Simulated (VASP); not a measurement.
# Si4H26C5O5 in VASP: a series of runs, part 3 of 3

VASP 6.6.1. Earlier steps stand in the parts before.

## (5) Single point, PBE+D3(BJ)

INCAR

```
SYSTEM = Si4H26C5O5
PREC     = Accurate       ! precision mode
ENCUT    = 520            ! plane-wave cutoff, eV
EDIFF    = 1E-7           ! SCF threshold, eV
ISMEAR   = -1             ! smearing method
SIGMA    = 0.02           ! smearing width, eV
LREAL    = Auto         
LASPH    = .TRUE.         ! aspherical terms in the spheres
NELM     = 60             ! most SCF steps
ALGO     = Normal         ! electronic algorithm
ISIF     = 2              ! what is computed and relaxed
LWAVE    = .FALSE.        ! write WAVECAR
LCHARG   = .FALSE.        ! write CHGCAR
GGA      = PE             ! functional
IVDW     = 12             ! dispersion correction
NBANDS   = 72             ! bands
```

KPOINTS

```
Automatic mesh
0
G
  1 1 1
  0 0 0
```

POSCAR

```
Si4H26C5O5
1.0
    8.7633810000      0.0000000000      0.0000000000
    0.0000000000      8.7633810000      0.0000000000
    0.0000000000      0.0000000000      8.7633810000
Si H O C
4 26 5 5
Direct
    0.5150409414      0.5785324180      0.3440338837
    0.6572235077      0.3090017426      0.6979383870
    0.9653009495      0.6431992401      0.0304334594
    0.8838255463      0.2004477496      0.2384810155
    0.6827045406      0.6144888600      0.3728241417
    0.5002977732      0.4500774302      0.4499404967
    0.3983850525      0.6962381300      0.3781417241
    0.5116518385      0.5748694482      0.1768039071
    0.7953208927      0.3479593093      0.6111568127
    0.5630703492      0.4328124043      0.7800870463
    0.5548885755      0.2362330247      0.5861778690
    0.7133205780      0.2044872864      0.8102009943
    0.9296297856      0.5080002798     -0.0677934692
    0.8630002507      0.6441121298      0.1504099845
    1.1284115115      0.6234922343      0.0645641220
    0.9124674598      0.7856328511     -0.0569529044
    0.8715015358      0.3303405387      0.1170096336
    1.0378985006      0.1948220670      0.3019839032
    0.7680597249      0.2109231585      0.3633757336
    0.8478234599      0.0548190248      0.1517907301
    0.0154848910      0.6741576111      0.7184441713
   -0.0080904847      0.5951584212      0.5188066113
    0.4815264793      0.7094065635      0.6990680880
    0.4821426799      0.7665192236      0.9006683608
    0.3187468398      0.0563367038      0.5385820838
    0.2468910116     -0.1521787082      0.5313131998
    0.3894957894      0.0898055214      0.2670088177
    0.5554248982      0.1462335142      0.1336584590
    0.2938477740      0.4774869425      0.8593715143
    0.2323304213      0.2933114514      0.7706044049
    0.2041905972      0.5820242210      0.6175584515
    0.4606213059      0.9378686149      0.7352185190
    0.0934799023      0.0186001271      0.5598067686
    0.5206323906     -0.0751536422      0.1775798633
    0.2807592184      0.2824480643      0.9957115867
    0.0693910261      0.6167824952      0.6188935526
    0.4696931470      0.8080214703      0.7801897464
    0.2253582265     -0.0303649927      0.5367220711
    0.4876428401      0.0542028242      0.1978802474
    0.2671571623      0.3480163649      0.8772185073
```

Potentials or basis: VASP PAW PBE potentials, release 64 (Si, H, O, C).

Launch:

```
cat potpaw_PBE.64/Si/POTCAR potpaw_PBE.64/H/POTCAR potpaw_PBE.64/O/POTCAR potpaw_PBE.64/C/POTCAR > POTCAR
mpirun -np 1 vasp_gam > vasp.out
```

OUTCAR:

```text
SYSTEM = Si4H26C5O5
   PREC = Accurate
   ENCUT = 520
   EDIFF = 1E-7
   ISMEAR = -1
   LREAL = Auto
   LASPH = .TRUE.
   NELM = 60
   ISIF = 2
   GGA = PE
   IVDW = 12
 IVDW          = 12

 ion  position               nearest neighbor table
   1  0.515  0.579  0.344-   6 1.46   8 1.47   7 1.48   5 1.52
   2  0.657  0.309  0.698-  12 1.43   9 1.47  11 1.47  10 1.54
   3  0.965  0.643  0.030-  14 1.38  15 1.47  13 1.50  16 1.54
   4  0.884  0.200  0.238-  18 1.46  19 1.50  20 1.52  17 1.56
   5  0.683  0.614  0.373-   1 1.52
   6  0.500  0.450  0.450-   1 1.46
   7  0.398  0.696  0.378-   1 1.48
   8  0.512  0.575  0.177-   1 1.47
   9  0.795  0.348  0.611-   2 1.47
  10  0.563  0.433  0.780-   2 1.54
[... 23 lines left out ...]
  34  0.521  0.925  0.178-  39 1.18
  35  0.281  0.282  0.996-  40 1.19
  36  0.069  0.617  0.619-  21 1.11  22 1.13  31 1.22
  37  0.470  0.808  0.780-  24 1.12  23 1.12  32 1.21
  38  0.225  0.970  0.537-  26 1.09  25 1.12  33 1.25
  39  0.488  0.054  0.198-  27 1.10  28 1.15  34 1.18
  40  0.267  0.348  0.877-  30 1.09  29 1.17  35 1.19

  LATTYP: Found a simple cubic cell.
 ALAT       =     8.7633810000

  Lattice vectors:

 A1 = (   8.7633810000,   0.0000000000,   0.0000000000)
 A2 = (   0.0000000000,   8.7633810000,   0.0000000000)
 A3 = (   0.0000000000,   0.0000000000,   8.7633810000)

Analysis of symmetry for initial positions (statically):
=====================================================================
 Subroutine PRICEL returns:
 Original cell was already a primitive cell.

 Routine SETGRP: Setting up the symmetry group for a
 simple cubic supercell.

 Subroutine GETGRP returns: Found  1 space group operations
 (whereof  1 operations were pure point group operations)
 out of a pool of 48 trial point group operations.

The static configuration has the point symmetry C_1 .

Analysis of symmetry for dynamics (positions and initial velocities):
=====================================================================
 Subroutine PRICEL returns:
 Original cell was already a primitive cell.

 Routine SETGRP: Setting up the symmetry group for a
 simple cubic supercell.

 Subroutine GETGRP returns: Found  1 space group operations
 (whereof  1 operations were pure point group operations)
 out of a pool of 48 trial point group operations.

The dynamic configuration has the point symmetry C_1 .

 Subroutine INISYM returns: Found  1 space group operations
 (whereof  1 operations are pure point group operations),
 and found     1 'primitive' translations

----------------------------------------------------------------------------------------

                                     Primitive cell

  volume of cell :     673.0000

  direct lattice vectors                    reciprocal lattice vectors
     8.763381000  0.000000000  0.000000000     0.114111209  0.000000000  0.000000000
     0.000000000  8.763381000  0.000000000     0.000000000  0.114111209  0.000000000
     0.000000000  0.000000000  8.763381000     0.000000000  0.000000000  0.114111209

  length of vectors
     8.763381000  8.763381000  8.763381000     0.114111209  0.114111209  0.114111209

  position of ions in fractional coordinates (direct lattice)
     0.515040941  0.578532418  0.344033884
     0.657223508  0.309001743  0.697938387
     0.965300949  0.643199240  0.030433459
     0.883825546  0.200447750  0.238481015
     0.682704541  0.614488860  0.372824142
     0.500297773  0.450077430  0.449940497
[... 32 lines left out ...]
     0.487642840  0.054202824  0.197880247
     0.267157162  0.348016365  0.877218507

  ion indices of the primitive-cell ions
   primitive index   ion index
                 1           1
                 2           2
                 3           3
                 4           4
                 5           5
                 6           6
[... 32 lines left out ...]
                39          39
                40          40

----------------------------------------------------------------------------------------

 KPOINTS: Automatic mesh

[... 46 lines left out ...]
   TEBEG  =    0.0;   TEEND  =   0.0 temperature during run
   PSTRESS=    0.0 pullay stress
   NELECT =      92.0000    total number of electrons
   NUPDOWN=      -1.0000    fix difference up-down
   EMIN   =  10.00;   EMAX   =-10.00  energy-range for DOS
   EFERMI =   0.00;   METHOD = LEGACY
   ISMEAR =    -1;   SIGMA  =   0.02  broadening in eV -4-tet -1-fermi 0-gaus
   EFERMI_NEDOS =   21; number of points for ismear=-14 and -15
   IALGO  =     38    algorithm
   IMIX   =      4    mixing-type and parameters
     AMIX     =   0.40;   BMIX     =  1.00
     AMIX_MAG =   1.60;   BMIX_MAG =  1.00
  volume/ion in A,a.u.               =      16.83       113.54
  Fermi-wavevector in a.u.,A,eV,Ry     =   0.843333  1.593668  9.676606  0.711210
  Thomas-Fermi vector in A             =   1.958184
   LORBIT       =      0    0 simple, 1 ext, 2 COOP (PROOUT), +10 PAW based schemes
   GGA     = PE    functional components
   LHFCALC =     F    Hartree Fock is set to
   AEXX    =    0.0000 exact exchange contribution
   IVDW    =    12    specifies the selected vdW correction
   LEPSILON=     F    determine dielectric tensor
   LRPA    =     F    only Hartree local field effects (RPA)
 non-spin polarized calculation
  energy-cutoff  :      520.00
  volume of cell :      673.00
 maximum number of plane-waves:      9019
 NGX is ok and might be reduce to    70
   NGX = 33   NGY = 33   NGZ = 33

 number of electron      92.0000002 magnetization

 Free energy of the ion-electron system (eV)
  ---------------------------------------------------
  ext. energy  EPLUGINS =         0.00000000
  ---------------------------------------------------
  free energy    TOTEN  =      -185.59734093 eV

  energy without entropy =     -185.59734093  energy(sigma->0) =     -185.59734093

 E-fermi :  -2.6523     XC(G=0):  -5.7097

 val. band max:       -3.1311569294   @ k =   0.0000   0.0000   0.0000
 cond. band min:      -0.1732790440   @ k =   0.0000   0.0000   0.0000
 fundamental gap:      2.9578778855
 Fermi energy:        -2.6522567630

 k-point     1 :       0.0000    0.0000    0.0000
  band No.  band energies     occupation
      1     -24.1398      2.00000
      2     -24.1055      2.00000
      3     -24.0613      2.00000
      4     -24.0532      2.00000
      5     -23.1412      2.00000
      6     -13.0795      2.00000
[... 50 lines left out ...]
     57       2.6038      0.00000
     58       2.7914      0.00000
 [bands above 58 left out]

------------------------ aborting loop because EDIFF is reached ----------------------------------------

 Edisp (eV)   -1.50308

 E8    (eV) :    -0.3906

  FORCE on cell =-STRESS in cart. coord.  units (eV):
  Direction    XX          YY          ZZ          XY          YZ          ZX
  --------------------------------------------------------------------------------------
  -------------------------------------------------------------------------------------
  Total      -1.29337     2.35304     4.43643     0.90936     0.01843    -0.60380
  in kB      -3.07906     5.60177    10.56158     2.16487     0.04387    -1.43743
  external pressure =        4.36 kB  Pullay stress =        0.00 kB

 VOLUME and BASIS-vectors are now :
 -----------------------------------------------------------------------------
  energy-cutoff  :      520.00
  volume of cell :      673.00
      direct lattice vectors                 reciprocal lattice vectors
     8.763381000  0.000000000  0.000000000     0.114111209  0.000000000  0.000000000
     0.000000000  8.763381000  0.000000000     0.000000000  0.114111209  0.000000000
     0.000000000  0.000000000  8.763381000     0.000000000  0.000000000  0.114111209

 POSITION                                       TOTAL-FORCE (eV/Angst)
 -----------------------------------------------------------------------------------
      4.51350      5.06990      3.01490         0.990116      0.909372      0.113875
      5.75950      2.70790      6.11630        -0.729784      0.570609     -0.104761
      8.45930      5.63660      0.26670         0.211558      0.265096     -2.396506
      7.74530      1.75660      2.08990        -0.608004      0.013354     -1.178072
      5.98280      5.38500      3.26720        -0.465879      0.419398      0.100212
      4.38430      3.94420      3.94300        -0.488718     -0.685813     -0.222127
[... 32 lines left out ...]
      4.27340      0.47500      1.73410         0.262738      2.937383     -1.005452
      2.34120      3.04980      7.68740         0.443673      2.351348     -1.461675
 -----------------------------------------------------------------------------------
    total drift:                                0.021527     -0.001415      0.007827

  FREE ENERGIE OF THE ION-ELECTRON SYSTEM (eV)
  ---------------------------------------------------
  free  energy   TOTEN  =      -187.1004160093 eV

  energy  without entropy=     -187.1004160092  energy(sigma->0) =     -187.10041601
```

Run time: 84 s. Hardware: 1 thread of AMD EPYC 9R45 (Zen 5), shared host; peak memory 0.64 GiB.

What came out:

```yaml
Free_energy: -187.1004 eV
Pressure: 0.4 GPa
Largest_force: 3.116 eV/Å
Band_gap_on_the_k_mesh: 2.96 eV
Dispersion_energy_per_atom: -0.038 eV
```

Forces in eV/Å, atoms in the order of the input:
```
Si   0.990  0.909  0.114
Si  -0.730  0.571 -0.105
Si   0.212  0.265 -2.397
Si  -0.608  0.013 -1.178
H   -0.466  0.419  0.100
H   -0.489 -0.686 -0.222
H    0.155  0.152  0.351
H   -0.193 -0.768 -0.461
H    0.223  0.695 -0.137
H    0.652 -0.241 -0.456
H   -0.245 -0.247 -0.051
H    0.155 -0.809  0.889
H   -0.066  0.074 -0.075
H   -1.183 -0.184  2.107
H    0.325  0.356  0.241
H    0.682 -0.415  0.137
H   -0.013 -0.641  0.906
H    0.411  0.062  0.165
H    0.067  0.206 -0.120
H    0.188  0.284  0.247
H    0.031  0.011 -0.046
H    0.240 -0.026  0.230
H   -0.263  0.227 -0.114
H   -0.278  0.742  0.138
H    0.130 -0.595 -0.394
H    0.443 -0.540 -0.330
H   -0.312  0.287  0.387
H   -0.587 -0.193  0.648
H   -0.246 -1.112  0.448
H   -0.296 -0.519 -0.509
O   -0.136  0.012 -0.047
O   -0.161  0.736  0.347
O    1.358 -0.930 -0.413
O    0.584 -3.011 -0.149
O    0.121 -0.845  1.650
C   -0.293  0.033 -0.284
C    0.882 -1.770 -0.122
C   -1.992  2.189  0.969
C    0.263  2.937 -1.005
C    0.444  2.351 -1.462
```

Stress tensor (GPa, compression positive):
```
-0.31  0.22 -0.14
 0.22  0.56  0.00
-0.14  0.00  1.06
```

Levels at points of the mesh, in eV from the valence-band top:
```csv
k point,band 42,band 43,band 44,band 45,band 46,band 47,band 48,band 49,band 50,band 51
"(0.00, 0.00, 0.00)",-0.63,-0.33,-0.14,-0.08,0.00,2.96,3.12,3.46,3.49,3.76
```

Caveat: the k points lie up to 0.72 Å⁻¹ apart.

## (6) Relaxation of the atoms, PBE+D3(BJ)

INCAR

```
SYSTEM = Si4H26C5O5
PREC = Accurate ; ENCUT = 520
EDIFF = 1E-7 ; ISMEAR = -1
SIGMA = 0.02 ; LREAL = Auto
LASPH = .True. ; NELM = 100
ALGO = Normal ; ISIF = 2
LWAVE = .False. ; LCHARG = .False.
GGA = PE ; IVDW = 12
IBRION = 2 ; NSW = 35
EDIFFG = -0.3
```

KPOINTS

```
regular mesh
0
Gamma
  1 1 1
  0 0 0
```

POSCAR

```
Si4H26C5O5
1.0
    8.7633810000      0.0000000000      0.0000000000
    0.0000000000      8.7633810000      0.0000000000
    0.0000000000      0.0000000000      8.7633810000
Si H O C
4 26 5 5
Direct
    0.4234295000      0.5209452000      0.3515627000
    0.6987250000      0.2558540000      0.6908943000
    0.8913787000      0.6233035000      0.0449531000
    0.8283721000      0.2587103000      0.2588623000
    0.5614075000      0.4436729000      0.2913648000
    0.3293716000      0.4095740000      0.4374829000
    0.4697616000      0.6469627000      0.4545463000
    0.3331773000      0.5835710000      0.2228566000
    0.7982668000      0.3917200000      0.6746285000
    0.5457148000      0.3041437000      0.7446408000
    0.6840659000      0.1784199000      0.5411553000
    0.7668524000      0.1491327000      0.8031525000
    0.9084334000      0.4875451000     -0.0546034000
    0.7281133000      0.6443875000      0.0841013000
    0.9809417000      0.6008694000      0.1867554000
    0.9480264000      0.7604121000     -0.0364409000
    0.8081250000      0.3543142000      0.1207223000
    0.8803115000      0.3556713000      0.3874453000
    0.6810590000      0.1858247000      0.2991023000
    0.9439928000      0.1390312000      0.2281794000
    0.0501684000      0.6837439000      0.3891161000
    0.0259826000      0.4887060000      0.4718825000
    0.7087539000      0.7474473000      0.7614507000
    0.6703752000      0.8990353000      0.9064444000
    0.1852352000      0.1391887000      0.4212559000
    0.2890519000     -0.0339322000      0.3525080000
    0.3989267000      0.1178944000      0.1768886000
    0.5736262000      0.0784776000      0.0611241000
    0.3336580000      0.4060588000      0.8381744000
    0.3351088000      0.1928210000      0.8397750000
    0.1381615000      0.6460250000      0.6006641000
    0.5558417000      0.9127972000      0.7049233000
    0.1682255000     -0.0534120000      0.5498392000
    0.4631318000     -0.1039631000      0.1529089000
    0.3313210000      0.3009672000      1.0452212000
    0.0706067000      0.6056619000      0.4858084000
    0.6461003000      0.8523499000      0.7920105000
    0.2147429000      0.0181617000      0.4398484000
    0.4787537000      0.0324809000      0.1300258000
    0.3333881000      0.2999364000      0.9060115000
```

Potentials or basis: VASP PAW PBE potentials, release 64 (Si, H, O, C).

Launch:

```
cat potpaw_PBE.64/Si/POTCAR potpaw_PBE.64/H/POTCAR potpaw_PBE.64/O/POTCAR potpaw_PBE.64/C/POTCAR > POTCAR
mpirun -np 1 vasp_gam > vasp.out
```

Wall time 25 min (1 thread of AMD EPYC 9R45 (Zen 5), shared host); peak memory 0.75 GiB.

Results (log left out):

| Property | Result |
| --- | --- |
| Free energy | -188.1412 eV |
| Energy gained by relaxing | 13.9 meV/atom |
| Ionic steps | 35 |
| Pressure after relaxing | -0.1 GPa |
| Largest force after relaxing | 0.184 eV/Å |
| Band gap on the k mesh | 3.26 eV |
| Dispersion energy per atom | -0.038 eV |

Forces in eV/Å, atoms in the order of the input:
```
Si  -0.005 -0.007  0.018
Si   0.025  0.018  0.012
Si  -0.012  0.019 -0.005
Si   0.043 -0.041 -0.010
H   -0.025  0.031 -0.017
H    0.071  0.023 -0.031
H    0.038 -0.034  0.039
H   -0.024 -0.006  0.005
H   -0.036  0.002 -0.016
H    0.052 -0.009  0.019
H   -0.014  0.022 -0.013
H   -0.010  0.008  0.054
H    0.034 -0.006  0.016
H    0.032 -0.016 -0.003
H    0.015  0.016 -0.029
H    0.033  0.018  0.026
H    0.016 -0.021  0.000
H    0.008  0.011 -0.048
H    0.009 -0.015  0.000
H    0.020 -0.014 -0.039
H    0.047 -0.048  0.158
H    0.021  0.045 -0.013
H   -0.039 -0.028 -0.025
H    0.021 -0.026 -0.023
H    0.049  0.009 -0.012
H   -0.043  0.008  0.067
H   -0.067  0.014 -0.035
H   -0.062 -0.005 -0.100
H   -0.075  0.018 -0.013
H   -0.049  0.065 -0.001
O    0.042  0.032  0.126
O   -0.009  0.031 -0.018
O   -0.055 -0.023  0.009
O   -0.054 -0.015 -0.016
O    0.013 -0.097  0.106
C   -0.102  0.024 -0.151
C   -0.024 -0.024  0.041
C    0.003 -0.001 -0.032
C    0.127  0.086  0.049
C   -0.012 -0.066 -0.094
```

Stress tensor (GPa, compression positive):
```
-0.19  0.15 -0.05
 0.15 -0.18  0.00
-0.05  0.00 -0.01
```

Step by step:
| step | energy change (eV) | largest force (eV/Å) | pressure (GPa) |
| --- | --- | --- | --- |
| 1 | 0.0000 | 0.9327 | 0.68 |
| 2 | 0.2748 | 5.9280 | 1.41 |
| 3 | -0.0261 | 0.8350 | 0.81 |
| 4 | -0.0546 | 0.8678 | -0.14 |
| 5 | -0.0628 | 0.5923 | 0.16 |
| 6 | -0.0970 | 0.5558 | 0.00 |
| 7 | -0.0982 | 0.7053 | -0.04 |
| 8 | -0.1224 | 0.5904 | -0.05 |
| 9 | -0.1437 | 1.1166 | -0.07 |
| 10 | -0.1602 | 0.8377 | -0.03 |
| 11 | -0.1841 | 0.5275 | 0.07 |
| 12 | -0.1844 | 0.5983 | 0.09 |
| 13 | -0.2014 | 0.5329 | 0.11 |
| 14 | -0.2460 | 0.4752 | 0.16 |
| 15 | -0.3083 | 0.6233 | 0.25 |
| 16 | -0.3223 | 1.5095 | 0.33 |
| 17 | -0.3350 | 1.1345 | 0.32 |
| 18 | -0.3557 | 0.6756 | 0.19 |
| 19 | -0.3694 | 0.7721 | -0.03 |
| 20 | -0.3863 | 0.5972 | -0.04 |
| 21 | -0.4093 | 0.7290 | -0.06 |
| 22 | -0.4294 | 0.4906 | -0.07 |
| 23 | -0.4482 | 0.9602 | -0.10 |
| 24 | -0.4616 | 0.6368 | -0.12 |
| 25 | -0.4772 | 0.6981 | -0.16 |
| 26 | -0.4885 | 0.5341 | -0.13 |
| 27 | -0.5051 | 0.6326 | -0.05 |
| 28 | -0.5147 | 0.3950 | -0.13 |
| 29 | -0.5163 | 0.6992 | -0.18 |
| 30 | -0.5251 | 0.6364 | -0.20 |
| 31 | -0.5401 | 0.5611 | -0.25 |
| 32 | -0.5414 | 0.5824 | -0.27 |
| 33 | -0.5485 | 0.5369 | -0.10 |
| 34 | -0.5487 | 0.4205 | -0.12 |
| 35 | -0.5542 | 0.1841 | -0.13 |

Final structure:
```
CELL_PARAMETERS angstrom
8.76338 0.00000 0.00000
0.00000 8.76338 0.00000
0.00000 0.00000 8.76338
ATOMIC_POSITIONS crystal
Si 0.42812 0.52370 0.35129
Si 0.70433 0.25878 0.70166
Si 0.89951 0.63295 0.02923
Si 0.82588 0.23912 0.24867
H 0.56684 0.45452 0.28047
H 0.34322 0.40016 0.43338
H 0.47468 0.64290 0.46342
H 0.32801 0.59263 0.23321
H 0.80123 0.39556 0.67107
H 0.55229 0.31280 0.75586
H 0.68492 0.16744 0.56071
H 0.77903 0.16452 0.82147
H 0.92164 0.50903 0.91527
H 0.73432 0.64460 0.07000
H 0.98930 0.60042 0.17020
H 0.94875 0.78102 0.96110
H 0.80159 0.33264 0.10924
H 0.86873 0.33851 0.37928
H 0.68246 0.15669 0.28740
H 0.94945 0.12538 0.22189
H 0.07217 0.70391 0.44377
H 0.02054 0.49442 0.45793
H 0.69014 0.73480 0.75458
H 0.67305 0.88784 0.90525
H 0.20155 0.15817 0.39993
H 0.27821 0.95807 0.36688
H 0.43031 0.09757 0.21003
H 0.56666 0.07034 0.04716
H 0.31147 0.41516 0.81565
H 0.31371 0.20008 0.83953
O 0.12583 0.59048 0.64111
O 0.55984 0.92122 0.70467
O 0.15232 0.99647 0.55916
O 0.47714 0.87845 0.14442
O 0.29889 0.33063 0.03191
C 0.07268 0.59662 0.51327
C 0.64164 0.84745 0.78904
C 0.21170 0.03795 0.44073
C 0.49042 0.01619 0.13353
C 0.30812 0.31533 0.89388
```

Levels at points of the mesh, in eV from the valence-band top:
| k point | band 44 | band 45 | band 46 | band 47 | band 48 | band 49 |
| --- | --- | --- | --- | --- | --- | --- |
| (0.00, 0.00, 0.00) | -0.13 | -0.07 | 0.00 | 3.26 | 3.32 | 3.39 |

Caveat: the k points lie up to 0.72 Å⁻¹ apart; the relaxation stopped at a loose force limit of 0.3 eV/Å, so its end isn't a converged minimum.
